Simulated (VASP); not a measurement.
# Ga4SbN3: single point with r2SCAN

Crystal: Ga4SbN3.

```
N Sb Ga
1.0
     5.77011   -1.68962    0.00972
     5.77011    1.68962    0.00972
    -1.03932    0.00000    6.11285
N Sb Ga
3 1 4
Direct
  0.01084 0.01084 0.02742
  0.48869 0.48869 0.47436
  0.74788 0.74788 0.24994
  0.25649 0.25649 0.75350
  0.47874 0.47874 0.83588
  0.92724 0.92724 0.31183
  0.18321 0.18321 0.10979
  0.65690 0.65690 0.48727
```

```yaml
Program: VASP 6.6.1
Task: single point
Functional: r2SCAN
Potentials_or_basis: VASP PAW PBE potentials, release 64 (N, Sb, Ga_d)
Cutoff: 660 eV
k_mesh: 8 × 8 × 4
Occupations: fermi-dirac, width 0.02 eV
Spin: no spin polarisation
```

| Item | Value |
| --- | --- |
| Pressure | 0.5 GPa |
| Largest force | 0.054 eV/Å |
| Band gap on the k mesh | zero (bands 36 and 37 overlap by 1.27 eV) |

Forces in eV/Å, atoms in the order of the input:
```
N   -0.037  0.000  0.020
N   -0.046  0.000  0.028
N    0.041  0.000 -0.011
Sb   0.009  0.000  0.006
Ga  -0.004  0.000 -0.035
Ga  -0.001  0.000 -0.026
Ga   0.021  0.000 -0.020
Ga   0.016  0.000  0.039
```

Stress tensor (GPa, compression positive):
```
0.61 0.00 0.04
0.00 0.56 0.00
0.04 0.00 0.38
```

Levels at points of the mesh, in eV from the Fermi level:
| k point | band 33 | band 34 | band 35 | band 36 | band 37 | band 38 | band 39 | band 40 |
| --- | --- | --- | --- | --- | --- | --- | --- | --- |
| (0.00, 0.00, 0.00) | -3.34 | -2.43 | -1.73 | -1.67 | 0.46 | 1.21 | 2.49 | 3.50 |
| (0.50, 0.00, 0.00) | -4.70 | -4.56 | -4.08 | -2.53 | 1.48 | 2.10 | 2.31 | 2.79 |
| (0.50, 0.50, 0.00) | -3.44 | -2.98 | -1.85 | -0.17 | 0.60 | 0.73 | 1.25 | 2.54 |
| (0.00, 0.00, 0.50) | -3.64 | -3.63 | -2.68 | 0.85 | 0.92 | 1.05 | 2.45 | 2.84 |
| (0.50, 0.00, 0.50) | -4.59 | -3.55 | -2.96 | -2.17 | -0.09 | 0.75 | 1.23 | 2.33 |
| (0.50, 0.50, 0.50) | -3.88 | -3.51 | -2.97 | 0.89 | 1.04 | 1.18 | 2.06 | 2.82 |

Wall time 92 min on 1 thread of Oxide Virtual Turin-like Processor (shared host), peak memory 0.71 GiB.

Caveat: the PAW data sets were made with another functional, which shifts forces and pressure a little; spin-orbit coupling is left out, which moves the levels of the heavy elements.
